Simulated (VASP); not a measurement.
# PtSe2: single point with PBE

Crystal: PtSe2.

```xyz
3
Lattice="3.6219 0.0000 0.0000 -1.8110 3.1367 0.0000 0.0000 0.0000 4.9232" Properties=species:S:1:pos:R:3 pbc="T T T"
Pt    0.0000    0.0000    0.0000
Se    0.0000    2.0911    1.2308
Se    1.8110    1.0456    3.6924
```

```json
{
  "Program": "VASP 6.6.1",
  "Task": "single point",
  "Functional": "PBE",
  "Potentials or basis": "VASP PAW PBE potentials, release 64 (Pt, Se)",
  "Cutoff": "500 eV",
  "k mesh": "9 × 9 × 6",
  "Occupations": "fermi-dirac, width 0.1 eV",
  "Spin": "no spin polarisation",
  "Dipole correction": "no",
  "Further INCAR settings": "ALGO = Normal; EDIFF = 1e-06; NBANDS = 18"
}
```

```json
{
  "Pressure": "22.1 GPa",
  "Largest force": "1.813 eV/Å",
  "Band gap on the k mesh": "zero (bands 11 and 12 overlap by 0.38 eV)"
}
```

Forces in eV/Å, atoms in the order of the input:
```
Pt   0.000  0.000  0.000
Se   0.000  0.000  1.813
Se   0.000  0.000 -1.813
```

Stress tensor (GPa, compression positive):
```
24.57  0.00  0.00
 0.00 24.57  0.00
 0.00  0.00 17.20
```

Levels at points of the mesh, in eV from the Fermi level:
```csv
k point,band 8,band 9,band 10,band 11,band 12,band 13,band 14,band 15
"(0.00, 0.00, 0.00)",-2.87,-1.19,-1.19,0.40,1.59,1.59,3.39,4.83
"(0.00, 0.00, 0.50)",-3.31,-1.68,-1.68,-1.66,2.59,2.59,4.71,6.71
```

Wall time 60 s on 1 thread of Intel Xeon 8481C, with other jobs on the host, peak memory 0.21 GiB.

Caveat: the stress differs along the axes, from 17 to 25 GPa; spin-orbit coupling is left out, which moves the levels of the heavy elements; forces of over 1 eV/Å act on the atoms, so gaps and moduli don't describe the material at rest.
